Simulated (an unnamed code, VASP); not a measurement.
LiCl in VASP and in the unnamed code

```
Li Cl
1.0
     4.08889    0.00000    0.00000
    -2.04445    3.37246    0.00000
     0.00000    0.00000    6.22446
Li Cl
2 2
Direct
  0.33207 0.66414 0.99436
  0.66793 0.33586 0.49436
  0.32791 0.65581 0.38064
  0.67209 0.34419 0.88064
```

Change from the starting cell: uniaxial_x strain +5.0%.

Alike in both runs: task single point; functional r2SCAN; k mesh 12 × 12 × 4; no spin polarisation.

```csv
,VASP,unnamed code
version,VASP 6.6.1,unnamed code
potentials or method,"VASP PAW PBE potentials, release 64 (Li_sv, Cl)","plane waves, PAW"
plane-wave cutoff (eV),520,500
occupations,"gaussian, width 0.01 eV",fixed
valence electrons in the cell,20,20
```

|  | VASP | unnamed code | unnamed code less VASP |
| --- | --- | --- | --- |
| gap on the k mesh at the Fermi level (eV) | 6.50 | 6.45 | -0.051 |
| rms of the force components (eV/Å) | 0.011 | 0.001 | -0.0102 |

VASP's potentials were made for PBE, not for r2SCAN. Atom by atom the forces differ by 0.011 eV/Å (rms over components).

Noted on VASP's run: the cutoff is under 1.25 times that of the potentials, so the pressure is a little rough.

Cost of the runs:

|  | VASP | unnamed code |
| --- | --- | --- |
| wall time | not given | 14 s |
| run on | 1 core | 4 threads |
| processor | Intel Xeon Platinum 8559C (Emerald Rapids) | Arm Neoverse V1 |
| launch command | `mpirun -np 1 vasp_std > vasp.out` | `dft run input.yaml --threads 4 --pin off --max-ram 4608MiB --backend cpu --events-out ev --progress --plain --runs-dir out` |

Each time is that of a single run on a shared host, so it is rough. A time includes anything else that the run computed. The unnamed code was a development build. These times show the scale of the cost.
